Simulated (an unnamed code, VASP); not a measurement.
## P: VASP beside the unnamed code

```xyz
4
Lattice="3.5373 0.0000 0.0000 0.0000 37.5486 0.0000 0.0000 0.0000 3.9918" Properties=species:S:1:pos:R:3 pbc="T T T"
P     0.0000   36.4320    2.3638
P     0.0000    1.1166    1.6281
P     1.7686    1.1166    0.3678
P     1.7686   36.4320    3.6240
```

Alike in both runs: task single point; functional r2SCAN; k mesh 10 × 1 × 8; occupations gaussian, width 0.05 eV; no spin polarisation.

|  | VASP | unnamed code |
| --- | --- | --- |
| version | VASP 6.6.1 | unnamed code |
| potentials or method | VASP PAW PBE potentials, release 64 (P) | scalar-relativistic, plane waves, PAW |
| plane-wave cutoff (eV) | 520 | 500 |
| valence electrons in the cell | 20 | 20 |

|  | VASP | unnamed code | unnamed code less VASP |
| --- | --- | --- | --- |
| gap on the k mesh at the Fermi level (eV) | none | none | - |
| rms of the force components (eV/Å) | 1.007 | 1.034 | +0.0273 |

VASP's potentials were made for PBE, not for r2SCAN. Atom by atom the forces differ by 0.049 eV/Å (rms over components). A gap of «none» marks a metal or a gap that the smearing closes. The unnamed code's warnings: xc potential rough in thin density.

Cost of the runs:

- unnamed code: 44 s of wall time on 1 thread of an Arm Neoverse V2, started by `dft run input.yaml --threads 1 --pin off --max-ram 2560MiB --backend cpu --events-out ev --progress --plain --runs-dir out`.

Each time is that of a single run on a shared host, so it is rough. A run may also have computed things that aren't shown. The unnamed code was a development build. These times show the scale of the cost.
